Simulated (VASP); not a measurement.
Here is a VASP 6.6.1 calculation.

INCAR

```
ALGO = Normal
DIPOL = 0.5 0.5 0.333
EDIFF = 1E-6
ENCUT = 520
GGA = PE
IDIPOL = 3
ISIF = 2
ISMEAR = 0
LASPH = T
LCHARG = F
LDIPOL = T
LREAL = F
LWAVE = F
NBANDS = 37
NELM = 100
PREC = Accurate
SIGMA = 0.1
```

File KPOINTS:

```
k-points
0
Gamma
  9 9 1
```

POSCAR

```
V4O
1.0
    2.9971751491      0.0000000000      0.0000000000
    0.0000000000      2.9971751491      0.0000000000
    0.0000000000      0.0000000000     21.3333819395
V O
4 1
Direct
    0.5000000000      0.5000000000      0.1874995728
    0.0000000000      0.0000000000      0.2577457053
    0.5000000000      0.5000000000      0.3267158760
    0.0000000000      0.0000000000      0.3906263884
    0.0000000000      0.0000000000      0.5007823874
```

Potentials or basis: VASP PAW PBE potentials, release 64 (V_sv, O).

Launch:

```bash
$ cat potpaw_PBE.64/V_sv/POTCAR potpaw_PBE.64/O/POTCAR > POTCAR
$ mpirun -np 1 vasp_std > vasp.out
```

(1) Predict the band gap on the k mesh.

(2) Predict the largest force.

## Answers

(1) zero (band 29 reaches -1.36 eV, above the bottom of band 30 at -2.07 eV).

(2) 4.986 eV/Å.

Caveat: the run has no spin polarisation.

Timing: the PBE single point behind this (5 atoms in its input) took 86 s of wall time on one MPI rank of Intel Xeon 6975P-C (Granite Rapids). The host was shared with other jobs.
